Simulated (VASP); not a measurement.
# NiO (Fm-3m) in VASP: settings compared

Aim: see how the results for NiO move with the level of theory and the settings. Levels: r2SCAN+D4, PBE. Tasks: single point.

All numbers are computed with VASP 6.6.1; they aren't measurements. Logs are shortened: lines on timing, memory, paths and dates and some standing lists are left out, and cuts for length are marked.

**1. The cell of the first run**

The structure is cubic, space group Fm-3m (No. 225). Conventional cell: a = 4.172 Å, b = 4.172 Å, c = 4.172 Å, α = 90.00°, β = 90.00°, γ = 90.00°. Ni (site symmetry m-3m) has 6 O at 2.09 Å within 2.8 Å. Within 2.8 Å of O (site symmetry m-3m) lie 6 Ni at 2.09 Å.

**2. Single point, r2SCAN+D4, collinear spin, ferromagnetic start**

The input, POSCAR:

```
NiO
1.0
    0.0000000000      2.0859016414      2.0859016414
    2.0859016414      0.0000000000      2.0859016414
    2.0859016414      2.0859016414      0.0000000000
Ni O
1 1
Direct
    0.0000000000      0.0000000000      0.0000000000
    0.5000000000      0.5000000000      0.5000000000
```

The input, INCAR.step1:

```
ALGO = Normal
EDIFF = 1E-5
ENCUT = 770
GGA = PE
GGA_COMPAT = F
ISMEAR = -1
ISPIN = 2
LASPH = T
LCHARG = F
LMAXMIX = 4
LREAL = F
LWAVE = T
MAGMOM = 1 0
NBANDS = 23
NELM = 200
PREC = Accurate
SIGMA = 0.05
```

The input, INCAR.step2:

```
ALGO = Normal
EDIFF = 1E-6
ENCUT = 770
GGA_COMPAT = F
ISIF = 2
ISMEAR = -1
ISPIN = 2
ISTART = 1
IVDW = 13
LASPH = T
LCHARG = F
LMAXMIX = 4
LMIXTAU = T
LORBIT = 11
LREAL = F
LWAVE = F
MAGMOM = 1 0
METAGGA = R2SCAN
NBANDS = 23
NELM = 200
PREC = Accurate
SIGMA = 0.05
VDW_A1 = 0.51559235
VDW_A2 = 5.77342911
VDW_S6 = 1.0
VDW_S8 = 0.6018749
```

The input, KPOINTS:

```
k-points
0
Gamma
  11 11 11
```

Potentials or basis: VASP PAW PBE potentials, release 64 (Ni_sv_GW, O).

The run is started by

```sh
$ cat potpaw_PBE.64/Ni_sv_GW/POTCAR potpaw_PBE.64/O/POTCAR > POTCAR
$ cp INCAR.step1 INCAR
$ mpirun -np 1 vasp_std > vasp.out
$ cp INCAR.step2 INCAR
$ mpirun -np 1 vasp_std > vasp.out
```

OUTCAR:

```text
EDIFF = 1E-6
   ENCUT = 770
   ISIF = 2
   ISMEAR = -1
   ISPIN = 2
   ISTART = 1
   IVDW = 13
   LASPH = T
   LORBIT = 11
   LREAL = F
   METAGGA = R2SCAN
   NELM = 200
   PREC = Accurate

 ion  position               nearest neighbor table
   1  0.000  0.000  0.000-   2 2.09   2 2.09   2 2.09   2 2.09   2 2.09   2 2.09
   2  0.500  0.500  0.500-   1 2.09   1 2.09   1 2.09   1 2.09   1 2.09   1 2.09

  LATTYP: Found a face centered cubic cell.
 ALAT       =     4.1718032828

  Lattice vectors:

 A1 = (   0.0000000000,   2.0859016414,   2.0859016414)
 A2 = (   2.0859016414,   0.0000000000,   2.0859016414)
 A3 = (   2.0859016414,   2.0859016414,   0.0000000000)

Analysis of symmetry for initial positions (statically):
=====================================================================
 Subroutine PRICEL returns:
 Original cell was already a primitive cell.

 Routine SETGRP: Setting up the symmetry group for a
 face centered cubic supercell.

 Subroutine GETGRP returns: Found 48 space group operations
 (whereof 48 operations were pure point group operations)
 out of a pool of 48 trial point group operations.

The static configuration has the point symmetry O_h .

Analysis of symmetry for dynamics (positions and initial velocities):
=====================================================================
 Subroutine PRICEL returns:
 Original cell was already a primitive cell.

 Routine SETGRP: Setting up the symmetry group for a
 face centered cubic supercell.

 Subroutine GETGRP returns: Found 48 space group operations
 (whereof 48 operations were pure point group operations)
 out of a pool of 48 trial point group operations.

The dynamic configuration has the point symmetry O_h .

Analysis of structural, dynamic, and magnetic symmetry:
=====================================================================
 Subroutine PRICEL returns:
 Original cell was already a primitive cell.

 Routine SETGRP: Setting up the symmetry group for a
 face centered cubic supercell.

 Subroutine GETGRP returns: Found 48 space group operations
 (whereof 48 operations were pure point group operations)
 out of a pool of 48 trial point group operations.

The overall configuration has the point symmetry O_h .

 Subroutine INISYM returns: Found 48 space group operations
 (whereof 48 operations are pure point group operations),
 and found     1 'primitive' translations

----------------------------------------------------------------------------------------

                                     Primitive cell

  volume of cell :      18.1515

  direct lattice vectors                    reciprocal lattice vectors
     0.000000000  2.085901641  2.085901641    -0.239704495  0.239704495  0.239704495
     2.085901641  0.000000000  2.085901641     0.239704495 -0.239704495  0.239704495
     2.085901641  2.085901641  0.000000000     0.239704495  0.239704495 -0.239704495

  length of vectors
     2.949910391  2.949910391  2.949910391     0.415180364  0.415180364  0.415180364

  position of ions in fractional coordinates (direct lattice)
     0.000000000  0.000000000  0.000000000
     0.500000000  0.500000000  0.500000000

  ion indices of the primitive-cell ions
   primitive index   ion index
                 1           1
                 2           2

----------------------------------------------------------------------------------------

 KPOINTS: k-points

Automatic generation of k-mesh.
 Grid dimensions read from file:
 generate k-points for:   11   11   11

 Generating k-lattice:

  Cartesian coordinates                     Fractional coordinates (reciprocal lattice)
    -0.021791318  0.021791318  0.021791318     0.090909091  0.000000000  0.000000000
     0.021791318 -0.021791318  0.021791318     0.000000000  0.090909091  0.000000000
     0.021791318  0.021791318 -0.021791318     0.000000000  0.000000000  0.090909091

  Length of vectors
     0.037743669  0.037743669  0.037743669

  Shift w.r.t. Gamma in fractional coordinates (k-lattice)
     0.000000000  0.000000000  0.000000000

 Subroutine IBZKPT returns following result:
 ===========================================

 Found     56 irreducible k-points:

 Following reciprocal coordinates:
            Coordinates               Weight
  0.000000  0.000000  0.000000      1.000000
  0.090909  0.000000  0.000000      8.000000
  0.181818  0.000000  0.000000      8.000000
  0.272727  0.000000  0.000000      8.000000
  0.363636  0.000000  0.000000      8.000000
  0.454545  0.000000  0.000000      8.000000
[... 16 lines left out ...]
 -0.272727  0.181818  0.000000     24.000000
 -0.181818  0.181818  0.000000     12.000000
 [... further k-points ...]
   k-points           NKPTS =     56   k-points in BZ     NKDIM =     56   number of bands    NBANDS=     23
   number of dos      NEDOS =    301   number of ions     NIONS =      2
   total plane-waves  NPLWV =  21952
   dimension x,y,z NGX =    28 NGY =   28 NGZ =   28
   dimension x,y,z NGXF=    56 NGYF=   56 NGZF=   56
   ions per type =               1   1
   NGX,Y,Z   is equivalent  to a cutoff of  15.78, 15.78, 15.78 a.u.
   NGXF,Y,Z  is equivalent  to a cutoff of  31.56, 31.56, 31.56 a.u.
 SYSTEM =  unknown system
   PREC   = accura    normal or accurate (medium, high low for compatibility)
   ISTART =      1    job   : 0-new  1-cont  2-samecut
   ICHARG =      0    charge: 1-file 2-atom 10-const
   ISPIN  =      2    spin polarized calculation?
   LNONCOLLINEAR =      F non collinear calculations
   LSORBIT =      F    spin-orbit coupling
   LASPH  =      T    aspherical Exc in radial PAW
   ENCUT  =  770.0 eV  56.59 Ry    7.52 a.u.   6.67  6.67  6.67*2*pi/ulx,y,z
   NELM   =    200;   NELMIN=  2; NELMDL=  0     # of ELM steps
   EDIFF  = 0.1E-05   stopping-criterion for ELM
   LREAL  =      F    real-space projection
   EDIFFG = 0.1E-04   stopping-criterion for IOM
   NSW    =      0    number of steps for IOM
   IBRION =     -1    ionic relax: 0-MD 1-quasi-New 2-CG
   NFREE  =      0    steps in history (QN), initial steepest desc. (CG)
   ISIF   =      2    stress and relaxation
   ISYM   =      2    0-nonsym 1-usesym 2-fastsym
   POTIM  = 0.5000    time-step for ionic-motion
   TEBEG  =    0.0;   TEEND  =   0.0 temperature during run
   PSTRESS=    0.0 pullay stress
   NELECT =      24.0000    total number of electrons
   NUPDOWN=      -1.0000    fix difference up-down
   EMIN   =  10.00;   EMAX   =-10.00  energy-range for DOS
   EFERMI =   0.00;   METHOD = LEGACY
   ISMEAR =    -1;   SIGMA  =   0.05  broadening in eV -4-tet -1-fermi 0-gaus
   EFERMI_NEDOS =   21; number of points for ismear=-14 and -15
   IALGO  =     38    algorithm
   IMIX   =      4    mixing-type and parameters
     AMIX     =   0.40;   BMIX     =  1.00
     AMIX_MAG =   1.60;   BMIX_MAG =  1.00
  volume/ion in A,a.u.               =       9.08        61.25
  Fermi-wavevector in a.u.,A,eV,Ry     =   1.796835  3.395525 43.927965  3.228614
  Thomas-Fermi vector in A             =   2.858301
   LORBIT       =     11    0 simple, 1 ext, 2 COOP (PROOUT), +10 PAW based schemes
   METAGGA = R2SCAN    functional components
   LHFCALC =     F    Hartree Fock is set to
   AEXX    =    0.0000 exact exchange contribution
   IVDW    =    13    specifies the selected vdW correction
   LEPSILON=     F    determine dielectric tensor
   LRPA    =     F    only Hartree local field effects (RPA)
 spin polarized calculation
  energy-cutoff  :      770.00
  volume of cell :       18.15
 maximum number of plane-waves:       903
   NGX = 13   NGY = 13   NGZ = 13

 number of electron      24.0000003 magnetization       1.9999856

 Free energy of the ion-electron system (eV)
  ---------------------------------------------------
  ext. energy  EPLUGINS =         0.00000000
  ---------------------------------------------------
  free energy    TOTEN  =       -21.11633414 eV

  energy without entropy =      -21.11633188  energy(sigma->0) =      -21.11633301

 E-fermi :   7.0890     XC(G=0): -13.8580

 val. band max:        6.6194219396   @ k =   0.4545   0.0000   0.0000
 cond. band min:       7.4637075456   @ k =   0.0000   0.0000   0.0000
 fundamental gap:      0.8442856060
 Fermi energy:         7.0890116327

 spin component 1

 k-point     1 :       0.0000    0.0000    0.0000
  band No.  band energies     occupation
      1    -102.1068      1.00000
      2     -60.9992      1.00000
      3     -60.9992      1.00000
      4     -60.9991      1.00000
      5     -14.5054      1.00000
      6       2.6603      1.00000
[... 15 lines left out ...]
     22      33.3742      0.00000
     23      33.3742      0.00000
[... 575 lines left out ...]
      1    -102.1050      1.00000
      2     -61.0145      1.00000
      3     -61.0057      1.00000
      4     -61.0011      1.00000
      5     -13.6942      1.00000
      6      -0.0724      1.00000
[... 15 lines left out ...]
     22      38.6533      0.00000
     23      39.7213      0.00000

 [... further k-points ...]

 spin component 2

 k-point     1 :       0.0000    0.0000    0.0000
  band No.  band energies     occupation
      1     -98.9480      1.00000
      2     -57.9924      1.00000
      3     -57.9924      1.00000
      4     -57.9856      1.00000
      5     -13.9931      1.00000
      6       4.4490      1.00000
[... 15 lines left out ...]
     22      34.4741      0.00000
     23      34.4752      0.00000
[... 575 lines left out ...]
      1     -98.9460      1.00000
      2     -58.0108      1.00000
      3     -57.9947      1.00000
      4     -57.9936      1.00000
      5     -13.1319      1.00000
      6       0.7542      1.00000
[... 15 lines left out ...]
     22      39.2717      0.00000
     23      40.1589      0.00000

 [... further k-points ...]

------------------------ aborting loop because EDIFF is reached ----------------------------------------

  DFT-D4 for vdW energy calculation

  Edisp (eV):   -0.23473

  FORCE on cell =-STRESS in cart. coord.  units (eV):
  Direction    XX          YY          ZZ          XY          YZ          ZX
  --------------------------------------------------------------------------------------
  -------------------------------------------------------------------------------------
  Total       0.07226     0.07226     0.07226     0.00000     0.00000    -0.00000
  in kB       6.37838     6.37838     6.37838     0.00000     0.00000    -0.00000
  external pressure =        6.38 kB  Pullay stress =        0.00 kB

 VOLUME and BASIS-vectors are now :
 -----------------------------------------------------------------------------
  energy-cutoff  :      770.00
  volume of cell :       18.15
      direct lattice vectors                 reciprocal lattice vectors
     0.000000000  2.085901641  2.085901641    -0.239704495  0.239704495  0.239704495
     2.085901641  0.000000000  2.085901641     0.239704495 -0.239704495  0.239704495
     2.085901641  2.085901641  0.000000000     0.239704495  0.239704495 -0.239704495

 POSITION                                       TOTAL-FORCE (eV/Angst)
 -----------------------------------------------------------------------------------
      0.00000      0.00000      0.00000         0.000000      0.000000     -0.000000
      2.08590      2.08590      2.08590        -0.000000      0.000000      0.000000
 -----------------------------------------------------------------------------------
    total drift:                                0.000000      0.000000      0.000000

  FREE ENERGIE OF THE ION-ELECTRON SYSTEM (eV)
  ---------------------------------------------------
  free  energy   TOTEN  =       -21.3510594820 eV

  energy  without entropy=      -21.3510572231  energy(sigma->0) =      -21.35105835

 total charge

# of ion       s       p       d       f       tot
--------------------------------------------------
    1        2.147   6.213   7.738   0.011  16.109
    2        1.550   3.505   0.000   0.000   5.055
--------------------------------------------------
tot          3.697   9.718   7.738   0.011  21.164

 magnetization (x)

# of ion       s       p       d       f       tot
--------------------------------------------------
    1        0.007   0.009   1.685   0.000   1.702
    2        0.029   0.240   0.000   0.000   0.268
--------------------------------------------------
tot          0.036   0.249   1.685   0.000   1.970
```

It took 7.3 min on 1 thread of Intel Xeon Platinum 8375C at 2.90GHz (Ice Lake), shared host; peak memory 0.25 GiB.

Results:

| Item | Value |
| --- | --- |
| Free energy | -21.3511 eV |
| Pressure | 0.6 GPa |
| Band gap on the k mesh | 0.84 eV (least direct gap 1.81 eV) |
| Net moment | 2.00 μB per cell |
| Site moments | Ni +1.70; O +0.27 μB |
| Valence electrons inside the program's atomic spheres | Ni 16.11; O 5.05 |
| Dispersion energy per atom | -0.117 eV |

Levels at points of the mesh, in eV from the valence-band top:
Spin up:
```
           k point  band 9  band 10  band 11  band 12  band 13  band 14  band 15  band 16  band 17  band 18
(0.00, 0.00, 0.00)   -3.06    -3.06    -2.82    -2.82    -2.82     2.19    18.76    19.67    19.67    19.67
```
Spin down:
```tsv
k point	band 9	band 10	band 11	band 12	band 13	band 14
(0.00, 0.00, 0.00)	-2.17	-2.17	-2.17	0.84	0.85	2.77
```

Caveat: the PAW data sets were made with another functional, which shifts forces and pressure a little; an odd mesh through Γ misses points on the zone boundary, where band edges can lie; a cell with one magnetic atom can't hold antiferromagnetic order, which such compounds often take.

**3. Single point, r2SCAN+D4, collinear spin, ferromagnetic start**

This run uses another cell than the first one, of 8.89 Å³/atom.

The input, POSCAR:

```
NiO
1.0
    0.0000000000      2.0719018797      2.0719018797
    2.0719018797      0.0000000000      2.0719018797
    2.0719018797      2.0719018797      0.0000000000
Ni O
1 1
Direct
    0.0000000000      0.0000000000      0.0000000000
    0.5000000000      0.5000000000      0.5000000000
```

The input, INCAR.step1:

```
SYSTEM = NiO
  PREC = Accurate
  ENCUT = 770
  ISMEAR = -1
  SIGMA = 0.05
  LREAL = .False.
  LASPH = .True.
  NELM = 200
  ISPIN = 2
  MAGMOM = 1 0
  LMAXMIX = 4
  NBANDS = 23
  GGA = PE
  ALGO = Normal
  EDIFF = 1E-5
  LWAVE = .True.
  LCHARG = .False.
  GGA_COMPAT = .False.
```

The input, INCAR.step2:

```
SYSTEM = NiO
  PREC = Accurate
  ENCUT = 770
  EDIFF = 1E-6
  ISMEAR = -1
  SIGMA = 0.05
  LREAL = .False.
  LASPH = .True.
  NELM = 200
  ALGO = Normal
  ISIF = 2
  LWAVE = .False.
  LCHARG = .False.
  ISPIN = 2
  MAGMOM = 1 0
  LORBIT = 11
  LMAXMIX = 4
  METAGGA = R2SCAN
  LMIXTAU = .True.
  IVDW = 13
  VDW_S6 = 1.0
  VDW_S8 = 0.6018749
  VDW_A1 = 0.51559235
  VDW_A2 = 5.77342911
  NBANDS = 23
  ISTART = 1
  GGA_COMPAT = .False.
```

The input, KPOINTS:

```
regular mesh
0
Gamma
  11 11 11
  0 0 0
```

Potentials or basis: VASP PAW PBE potentials, release 64 (Ni_sv_GW, O).

The run is started by

```sh
$ cat potpaw_PBE.64/Ni_sv_GW/POTCAR potpaw_PBE.64/O/POTCAR > POTCAR
$ cp INCAR.step1 INCAR
$ mpirun -np 1 vasp_std > vasp.out
$ cp INCAR.step2 INCAR
$ mpirun -np 1 vasp_std > vasp.out
```

Run time: 8.2 min. Hardware: 1 thread of Intel Xeon Platinum 8375C at 2.90GHz (Ice Lake), shared host; peak memory 0.24 GiB.

The run converged. Its results:

| Property | Result |
| --- | --- |
| Free energy | -21.3435 eV |
| Pressure | 5.4 GPa |
| Band gap on the k mesh | 0.77 eV (least direct gap 1.78 eV) |
| Net moment | 2.00 μB per cell |
| Site moments | Ni +1.70; O +0.27 μB |
| Valence electrons inside the program's atomic spheres | Ni 16.13; O 5.07 |
| Dispersion energy per atom | -0.119 eV |

Levels at points of the mesh, in eV from the valence-band top:
Spin up:
```csv
k point,band 9,band 10,band 11,band 12,band 13,band 14,band 15,band 16,band 17,band 18
"(0.00, 0.00, 0.00)",-3.13,-3.13,-2.94,-2.94,-2.94,2.28,18.80,19.79,19.79,19.79
```
Spin down:
```csv
k point,band 8,band 9,band 10,band 11,band 12,band 13,band 14,band 15
"(0.00, 0.00, 0.00)",-2.28,-2.25,-2.25,-2.25,0.77,0.78,2.86,18.89
```

Caveat: the cell stands under pressure; the PAW data sets were made with another functional, which shifts forces and pressure a little; an odd mesh through Γ misses points on the zone boundary, where band edges can lie; a cell with one magnetic atom can't hold antiferromagnetic order, which such compounds often take.

**4. Single point, PBE, collinear spin, ferromagnetic start**

This run uses another cell than the first one, of 8.89 Å³/atom.

The input, INCAR:

```
SYSTEM = NiO
PREC = Accurate
ENCUT = 1340
EDIFF = 1E-6
ISMEAR = -1
SIGMA = 0.05
LREAL = .FALSE.
LASPH = .TRUE.
NELM = 200
ALGO = Normal
ISIF = 2
LWAVE = .FALSE.
LCHARG = .TRUE.
ISPIN = 2
MAGMOM = 1 0
LORBIT = 11
LMAXMIX = 4
GGA = PE
LELF = .TRUE.
LVHAR = .TRUE.
NBANDS = 23
GGA_COMPAT = .FALSE.
```

The input, KPOINTS:

```
Automatic mesh
0
G
  11 11 11
  0 0 0
```

POSCAR is that of step 3.

Potentials or basis: VASP PAW PBE potentials, release 64 (Ni_sv_GW, O_h).

The run is started by

```sh
$ cat potpaw_PBE.64/Ni_sv_GW/POTCAR potpaw_PBE.64/O_h/POTCAR > POTCAR
$ mpirun -np 1 vasp_std > vasp.out
```

Run time: 3.5 min. Hardware: 1 thread of Intel Xeon Platinum 8259CL at 2.50GHz (Skylake/Cascade Lake), shared host; peak memory 0.37 GiB.

It converged, with:

```
Free energy                                           : -12.4122 eV
Pressure                                              : 9.7 GPa
Net moment                                            : 1.66 μB per cell
Site moments                                          : Ni +1.38; O +0.19 μB
Valence electrons inside the program's atomic spheres : Ni 16.18; O 3.35
```

Levels at points of the mesh, in eV from the Fermi level:
Spin up:
| k point | band 10 | band 11 | band 12 | band 13 | band 14 | band 15 | band 16 | band 17 |
| --- | --- | --- | --- | --- | --- | --- | --- | --- |
| (0.00, 0.00, 0.00) | -3.13 | -2.69 | -2.69 | -2.69 | 1.57 | 17.78 | 18.96 | 18.96 |
Spin down:
| k point | band 7 | band 8 | band 9 | band 10 | band 11 | band 12 | band 13 | band 14 | band 15 | band 16 |
| --- | --- | --- | --- | --- | --- | --- | --- | --- | --- | --- |
| (0.00, 0.00, 0.00) | -2.72 | -2.72 | -1.92 | -1.92 | -1.92 | -0.67 | -0.67 | 1.91 | 17.73 | 19.18 |

Caveat: the cell stands under pressure; a cell with one magnetic atom can't hold antiferromagnetic order, which such compounds often take; semilocal functionals often make such compounds metallic where correlation or magnetic order opens a gap, which also shifts bond lengths.

**5. The runs side by side**

| level | potentials or basis | cell | cutoff (eV) | gap on the mesh (eV) | pressure (GPa) | moment (μB) |
| --- | --- | --- | --- | --- | --- | --- |
| r2SCAN+D4 | VASP PAW PBE potentials, release 64 (Ni_sv_GW, O) | a = 2.950 Å, angles 60.0°, 2 atoms | 770 | 0.84 | 0.6 | 2.00 |
| r2SCAN+D4 | VASP PAW PBE potentials, release 64 (Ni_sv_GW, O) | a = 2.930 Å, angles 60.0°, 2 atoms | 770 | 0.77 | 5.4 | 2.00 |
| PBE | VASP PAW PBE potentials, release 64 (Ni_sv_GW, O_h) | a = 2.930 Å, angles 60.0°, 2 atoms | 1340 | none | 9.7 | 1.66 |

Alike in all rows: task single point; spin collinear, ferromagnetic start; k mesh 11 × 11 × 11; smearing fermi-dirac 0.05 eV.

Caveats: a cell with one magnetic atom can't hold antiferromagnetic order, which such compounds often take; the PAW data sets were made with another functional, which shifts forces and pressure a little (at least some runs); an odd mesh through Γ misses points on the zone boundary, where band edges can lie (at least some runs); the cell stands under pressure (at least some runs); semilocal functionals often make such compounds metallic where correlation or magnetic order opens a gap, which also shifts bond lengths (at least some runs).

Total energies depend on the potentials used, so only differences within one code and one set of settings carry meaning.
